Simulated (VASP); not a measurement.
Write the native input for VASP 6.6.1 that does the following.

```
Task                   : single point
Functional             : PBE
Potentials or basis    : VASP PAW PBE potentials, release 64 (Tl_d, Sb, O)
Cutoff                 : 520 eV
k mesh                 : 8 × 8 × 8
Occupations            : fermi-dirac, width 0.02 eV
Spin                   : no spin polarisation
Dipole correction      : no
Further INCAR settings : ALGO = Normal; EDIFF = 1e-06; NBANDS = 23
```

The structure of TlSbO2 lies in POSCAR:

```
TlSbO2
1.0
    1.7362324168      1.0024142532      6.4397522128
   -1.7362324168      1.0024142532      6.4397522128
    0.0000000000     -2.0048285064      6.4397522128
Tl Sb O
1 1 2
Direct
    1.0000000000      0.0000000000      0.0000000000
    0.5000000000      0.5000000000      0.5000000000
    0.2271168170      0.2271168170      0.2271168170
    0.7728831830      0.7728831830      0.7728831830
```

One way to write it, as run:

INCAR

```
SYSTEM = TlSbO2
PREC = Accurate ; ENCUT = 520
EDIFF = 1E-6 ; ISMEAR = -1
SIGMA = 0.02 ; LREAL = .False.
LASPH = .True. ; NELM = 80
ALGO = Normal ; ISIF = 2
LWAVE = .False. ; LCHARG = .False.
GGA = PE ; NBANDS = 23
```

KPOINTS

```
regular mesh
0
Gamma
  8 8 8
  0 0 0
```

Potentials or basis: VASP PAW PBE potentials, release 64 (Tl_d, Sb, O).

Command:

```console
$ cat potpaw_PBE.64/Tl_d/POTCAR potpaw_PBE.64/Sb/POTCAR potpaw_PBE.64/O/POTCAR > POTCAR
$ mpirun -np 1 vasp_std > vasp.out
```

It gave:

| Property | Result |
| --- | --- |
| Pressure | 5.3 GPa |
| Largest force | 0.174 eV/Å |
| Band gap on the k mesh | zero (bands 15 and 16 overlap by 0.21 eV) |

Caveat: the cell stands under pressure; spin-orbit coupling is left out, which moves the levels of the heavy elements.

Run time: 2 min on 1 thread of Intel(R) Xeon(R) 6975P-C (Granite Rapids), on a shared host, peak memory 0.42 GiB.
